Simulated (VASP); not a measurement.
Set up this calculation in VASP 6.6.1, as the native input.

| Property | Result |
| --- | --- |
| Task | single point |
| Functional | PBE |
| Potentials or basis | VASP PAW PBE potentials, release 64 (Dy_3, Be, F), 4f in core |
| Cutoff | 600 eV |
| k mesh | 10 × 10 × 10 |
| Occupations | gaussian, width 0.1 eV |
| Spin | no spin polarisation |
| Dipole correction | no |
| Further INCAR settings | ALGO = Normal; EDIFF = 1e-06; NBANDS = 22 |

The structure of DyBe2F2 lies in POSCAR:

```
DyBe2F2
1.0
    3.9033038024      0.0000000000      0.0000000000
    0.0000000000      3.9033038024      0.0000000000
    0.0000000000      0.0000000000      4.3071124118
Dy Be F
1 2 2
Direct
    0.0000000000      0.0000000000      0.0000000000
    0.5000000000      0.5000000000      0.7771027727
    0.5000000000      0.5000000000      0.2228972273
    0.5000000000      0.0000000000      0.5000000000
    0.0000000000      0.5000000000      0.5000000000
```

The cell was generated, and may not be a known phase.

One way to write it, as run:

INCAR

```
SYSTEM = DyBe2F2
PREC = Accurate
ENCUT = 600
EDIFF = 1E-6
ISMEAR = 0
SIGMA = 0.1
LREAL = .False.
LASPH = .True.
NELM = 200
ALGO = Normal
ISIF = 2
LWAVE = .False.
LCHARG = .True.
GGA = PE
LELF = .True.
LVHAR = .True.
NBANDS = 22
GGA_COMPAT = .False.
LMAXMIX = 6
```

KPOINTS

```
Automatic mesh
0
Gamma
  10 10 10
  0 0 0
```

Potentials or basis: VASP PAW PBE potentials, release 64 (Dy_3, Be, F), 4f in core.

Run with:

```bash
$ cat potpaw_PBE.64/Dy_3/POTCAR potpaw_PBE.64/Be/POTCAR potpaw_PBE.64/F/POTCAR > POTCAR
$ mpirun -np 1 vasp_std > vasp.out
```

Results of the run:

| Item | Value |
| --- | --- |
| Pressure | -0.2 GPa |
| Largest force | 0.039 eV/Å |
| Band gap on the k mesh | zero (an odd number of electrons rules out a gap without spin polarisation) |

Caveat: spin-orbit coupling is left out, which moves the levels of the heavy elements; the 4f electrons are frozen in the core, so they carry no moment and show no levels; an odd number of electrons without spin polarisation forces a metal; a magnetic or distorted state may lie lower; the run has no spin polarisation.

Wall time 110 s on 1 thread of AMD EPYC 9R45 (Zen 5), with other jobs on the host, peak memory 0.31 GiB.
